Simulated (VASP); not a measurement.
Write the native input for VASP 6.6.1 that does the following.

- Task: single point
- Functional: PBE
- Potentials or basis: VASP PAW PBE potentials, release 64 (Pd)
- Cutoff: 520 eV
- k mesh: 18 × 18 × 18
- Occupations: gaussian, width 0.1 eV
- Spin: no spin polarisation
- Dipole correction: no
- Further INCAR settings: ALGO = Fast; EDIFF = 1e-06; NBANDS = 11

The structure of Pd lies in POSCAR:

```
Pd
1.0
    0.0000000000      2.0186311590      2.0186311590
    2.0186311590      0.0000000000      2.0186311590
    2.0186311590      2.0186311590      0.0000000000
Pd
1
Direct
    0.0000000000      0.0000000000      0.0000000000
```

This cell differs from its parent crystal: strained.

The input as run:

INCAR

```
SYSTEM = Pd
  PREC = Accurate
  ENCUT = 520
  EDIFF = 1E-6
  ISMEAR = 0
  SIGMA = 0.1
  LREAL = .FALSE.
  LASPH = .TRUE.
  NELM = 100
  ALGO = Fast
  ISIF = 2
  LWAVE = .FALSE.
  LCHARG = .FALSE.
  GGA = PE
  NBANDS = 11
```

KPOINTS

```
regular mesh
0
G
  18 18 18
  0 0 0
```

Potentials or basis: VASP PAW PBE potentials, release 64 (Pd).

Run with:

```sh
$ cat potpaw_PBE.64/Pd/POTCAR > POTCAR
$ mpirun -np 1 vasp_std > vasp.out
```

It gave:

| Quantity | Value |
| --- | --- |
| Pressure | -10.0 GPa |
| Band gap on the k mesh | zero (bands 5 and 6 overlap by 1.31 eV) |

Caveat: the cell differs from its parent crystal (strained); the cell stands under tension.

Run time: 10 s on 1 thread of Intel(R) Xeon(R) 6975P-C (Granite Rapids) (shared host), peak memory 0.16 GiB.
